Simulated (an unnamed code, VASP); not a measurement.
# One calculation of HfTi2V13, two programs

```
Ti V Hf
1.0
    -4.19238    3.02575   -4.22534
     4.30873    3.14080    4.22404
     4.19209   -3.02445   -4.22375
Ti V Hf
2 13 1
Direct
  0.23828 0.23174 0.49417
  0.76206 0.26829 0.00716
  0.23488 0.98407 0.75203
  0.00000 0.24990 0.75057
  0.50780 0.01808 0.49666
  0.76538 0.51591 0.74921
  0.97810 0.48196 0.49029
  0.73280 0.98409 0.25018
  0.50006 0.25000 0.25057
  0.76906 0.76220 0.49384
  0.02222 0.01809 0.01102
  0.26747 0.51596 0.25114
  0.00018 0.75004 0.25063
  0.49240 0.48186 0.00461
  0.23106 0.73777 0.00726
  0.50020 0.75003 0.75069
```

Alike in both runs: task single point; functional PBEsol; k mesh 7 × 7 × 6; occupations gaussian, width 0.1 eV; no spin polarisation.

|  | VASP | unnamed code |
| --- | --- | --- |
| version | VASP 6.6.1 | unnamed code |
| potentials or method | VASP PAW PBE potentials, release 64 (Ti_sv, V_sv, Hf_pv) | scalar-relativistic, plane waves, PAW |
| plane-wave cutoff (eV) | 520 | 420 |
| valence electrons in the cell | 203 | 219 |

```tsv
	VASP	unnamed code	unnamed code less VASP
gap on the k mesh at the Fermi level (eV)	none	none	-
pressure (GPa)	0.4	0.4	-0.01
traceless stress, the component that is largest in VASP (GPa)	-0.96	-0.98	-0.015
rms of the force components (eV/Å)	0.022	0.022	+0.0004
```

VASP's potentials were made for PBE, not for PBEsol. Atom by atom the forces differ by 0.008 eV/Å (rms over components). A gap of «none» marks a metal or a gap that the smearing closes. VASP's potentials hold 203 valence electrons a cell and the unnamed code's 219, so a difference there can come from the potentials and not from the codes.

Spin-orbit coupling is off throughout.

Run times:

- unnamed code: 88 s of wall time on 4 threads of an Intel Xeon 6975P-C (Granite Rapids), started by `dft run input.yaml --threads 4 --pin off --max-ram 9216MiB --backend cpu --events-out ev --progress --plain --runs-dir out`.

Each run was timed once on a host shared with other jobs, which can slow it. A time includes anything else that the run computed. The unnamed code was a development build. These times show the scale of the cost.
